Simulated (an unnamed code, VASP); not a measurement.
Two plane-wave programs on MoS

```xyz
2
Lattice="3.0056 0.0000 0.0000 0.0000 3.0056 0.0000 0.0000 0.0000 3.0056" Properties=species:S:1:pos:R:3 pbc="T T T"
Mo    0.0000    0.0000    0.0000
S     1.5028    1.5028    1.5028
```

Alike in both runs: functional PBE; k mesh 6 × 6 × 6; occupations gaussian, width 0.1 eV; no spin polarisation.

The unnamed code relaxed the structure, and its values are those at the end. VASP's run is a single point on that final structure, the one shown.

|  | VASP | unnamed code |
| --- | --- | --- |
| version | VASP 6.6.1 | unnamed code |
| potentials or method | VASP PAW PBE potentials, release 64 (Mo_sv, S) | scalar-relativistic, plane waves, PAW |
| plane-wave cutoff (eV) | 500 | 420 |
| valence electrons in the cell | 20 | 20 |

VASP gave:

* gap on the k mesh at the Fermi level (eV): none
* pressure (GPa): 0.1

Which values does the unnamed code return?

gap on the k mesh at the Fermi level (eV): none; pressure (GPa): -0.1.

A gap of «none» marks a metal or a gap that the smearing closes. With one functional, cell and mesh, what is left measures potentials, basis and numerics.

Cost of the runs:

- unnamed code: 5.5 s of wall time on 1 thread of an Intel Xeon at 2.7 GHz, started by `dft run input.yaml --threads 1 --pin off --max-ram 2560MiB --backend cpu --events-out ev --progress --plain --runs-dir out`.

Each time is that of a single run on a shared host, so it is rough. The unnamed code's time covers its whole relaxation, of 4 steps. The unnamed code was a development build. These times show the scale of the cost.
